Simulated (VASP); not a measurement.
Write the native input for VASP 6.6.1 that does the following.

| Item | Value |
| --- | --- |
| Task | single point |
| Functional | r2SCAN |
| Potentials or basis | VASP PAW PBE potentials, release 64 (Sr_sv, Ti_sv, O) |
| Cutoff | 520 eV |
| k mesh | 6 × 6 × 6 |
| Occupations | gaussian, width 0.01 eV |
| Spin | non-collinear spin, zero start, spin-orbit coupling |
| Starting moments | [[0.0, 0.0, 0.0], [0.0, 0.0, 0.0], [0.0, 0.0, 0.0], [0.0, 0.0, 0.0], [0.0, 0.0, 0.0]] μB |
| Dipole correction | no |
| Further INCAR settings | ALGO = Normal; EDIFF = 1e-07; NBANDS = 55 |

SrTiO3:

```
Sr Ti O
1.0
     3.90685    0.00000    0.00000
     0.00000    3.90685    0.00000
     0.00000    0.00000    3.86778
Sr Ti O
1 1 3
Cartesian
  0.0000 0.0000 0.0000
  1.9534 1.9534 1.9339
  1.9534 1.9534 0.0000
  1.9534 0.0000 1.9339
  0.0000 1.9534 1.9339
```

This cell differs from its parent crystal: uniaxial z strain -1.0%.

The input as run:

POSCAR

```
SrTiO3
1.0
    3.9068515016      0.0000000000      0.0000000000
    0.0000000000      3.9068515016      0.0000000000
    0.0000000000      0.0000000000      3.8677829865
Sr Ti O
1 1 3
Direct
    0.0000000000      0.0000000000      0.0000000000
    0.5000000000      0.5000000000      0.5000000000
    0.5000000000      0.5000000000      0.0000000000
    0.5000000000      0.0000000000      0.5000000000
    0.0000000000      0.5000000000      0.5000000000
```

INCAR.step1

```
PREC = Accurate
ENCUT = 520
ISMEAR = 0
SIGMA = 0.01
LREAL = F
LASPH = T
NELM = 150
MAGMOM = 0 0 0 0 0 0 0 0 0 0 0 0 0 0 0
LSORBIT = T
GGA_COMPAT = F
LMAXMIX = 4
NBANDS = 55
GGA = PE
ALGO = Normal
EDIFF = 1E-4
LWAVE = T
LCHARG = F
```

INCAR.step2

```
PREC = Accurate
ENCUT = 520
EDIFF = 1E-7
ISMEAR = 0
SIGMA = 0.01
LREAL = F
LASPH = T
NELM = 150
ALGO = Normal
ISIF = 2
LWAVE = F
LCHARG = F
MAGMOM = 0 0 0 0 0 0 0 0 0 0 0 0 0 0 0
LORBIT = 11
LSORBIT = T
GGA_COMPAT = F
LORBMOM = T
LMAXMIX = 4
METAGGA = R2SCAN
LMIXTAU = T
NBANDS = 55
ISTART = 1
```

KPOINTS

```
Automatic mesh
0
Gamma
  6 6 6
```

Potentials or basis: VASP PAW PBE potentials, release 64 (Sr_sv, Ti_sv, O).

Command:

```sh
$ cat potpaw_PBE.64/Sr_sv/POTCAR potpaw_PBE.64/Ti_sv/POTCAR potpaw_PBE.64/O/POTCAR > POTCAR
$ cp INCAR.step1 INCAR
$ mpirun -np 1 vasp_ncl > vasp.out
$ cp INCAR.step2 INCAR
$ mpirun -np 1 vasp_ncl > vasp.out
```

Results of the run:

```
Pressure                                              : 2.9 GPa
Net moment                                            : 0.00 μB per cell
Valence electrons inside the program's atomic spheres : Sr 8.09; Ti 10.26; O 5.10, 5.09 (each value once)
```

Caveat: the cell differs from its parent crystal (uniaxial z strain -1.0%); the PAW data sets were made with another functional, which shifts forces and pressure a little.

Run time: 46 min on 1 thread of Intel Xeon 8259CL, on a shared host, peak memory 0.45 GiB.
